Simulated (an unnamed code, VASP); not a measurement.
# Two plane-wave programs on K2Be2Pt

```xyz
5
Lattice="5.3055 0.0000 0.0000 -2.6528 4.5947 0.0000 0.0000 0.0000 4.7901" Properties=species:S:1:pos:R:3 pbc="T T T"
K     0.0000    3.0632    2.3951
K     2.6528    1.5316    2.3951
Be    0.0000    3.0632    0.0000
Be    2.6528    1.5316    0.0000
Pt    0.0000    0.0000    2.3951
```

Alike in both runs: task single point; functional PBE; k mesh 6 × 6 × 4; occupations gaussian, width 0.1 eV; no spin polarisation.

|  | VASP | unnamed code |
| --- | --- | --- |
| version | VASP 6.6.1 | unnamed code |
| potentials or method | VASP PAW PBE potentials, release 64 (K_sv, Be, Pt) | scalar-relativistic, plane waves, PAW |
| plane-wave cutoff (eV) | 520 | 420 |
| valence electrons in the cell | 32 | 40 |

|  | VASP | unnamed code | unnamed code less VASP |
| --- | --- | --- | --- |
| gap on the k mesh at the Fermi level (eV) | none | none | - |
| pressure (GPa) | 6.0 | 5.8 | -0.12 |
| traceless stress, the component that is largest in VASP (GPa) | 15.48 | 15.50 | +0.026 |

A gap of «none» marks a metal or a gap that the smearing closes. The functional is the same, so the differences come from potentials, cutoffs and numerics. VASP's potentials hold 32 valence electrons a cell and the unnamed code's 40, so a difference there can come from the potentials and not from the codes.

Spin-orbit coupling is off throughout.

Time and hardware:

- unnamed code: 3.5 s of wall time on 1 thread of an Arm Neoverse V2, started by `dft run input.yaml --threads 1 --pin off --max-ram 2560MiB --backend cpu --events-out ev --progress --plain --runs-dir out`.

Each time is that of a single run on a shared host, so it is rough. A time includes anything else that the run computed. The unnamed code was a development build.
